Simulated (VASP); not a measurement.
A run of VASP 6.6.1 is set up as follows.

The input INCAR:

```
PREC = Accurate
ENCUT = 600
EDIFF = 1E-6
ISMEAR = 0
SIGMA = 0.1
LREAL = F
LASPH = T
NELM = 120
ALGO = Normal
ISIF = 2
LWAVE = F
LCHARG = F
GGA = PE
NBANDS = 45
GGA_COMPAT = F
```

File KPOINTS:

```
regular mesh
0
Gamma
  4 4 2
```

Contents of POSCAR:

```
HfTi2O6
1.0
    0.0000000000     -5.8099008773      0.0000000000
   -5.1767613615      2.9049504387     -0.0333873398
    0.0522312315      0.0000000000     -6.4759823413
Hf Ti O
1 2 6
Direct
    0.4986666111      0.0000000000      0.0000000000
    0.5006318232      0.5000629809      0.6623762952
    0.0005688423      0.4999370191      0.3376237048
    0.5771835576      0.7777368695      0.8248936394
    0.2209445565      0.4369645884      0.4976573096
    0.1980732270      0.7775685011      0.1746935333
    0.7994466881      0.2222631305      0.1751063606
    0.7839799681      0.5630354116      0.5023426904
    0.4205047260      0.2224314989      0.8253064667
```

Potentials or basis: VASP PAW PBE potentials, release 64 (Hf_pv, Ti_sv, O).

Run with:

```sh
$ cat potpaw_PBE.64/Hf_pv/POTCAR potpaw_PBE.64/Ti_sv/POTCAR potpaw_PBE.64/O/POTCAR > POTCAR
$ mpirun -np 1 vasp_std > vasp.out
```

(1) Estimate the pressure.

(2) Predict the largest force.

(3) Estimate the band gap on the k mesh.

Answers

(1) -0.2 GPa.

(2) 0.192 eV/Å.

(3) 3.69 eV (least direct gap 3.80 eV).

Caveat: the k points lie up to 0.49 Å⁻¹ apart; spin-orbit coupling is left out, which moves the levels of the heavy elements.

The PBE single point behind this (9 atoms in its input) took 4.2 min of wall time on one MPI rank of virtual AMD Turin. The host was shared with other jobs, which can slow a run.
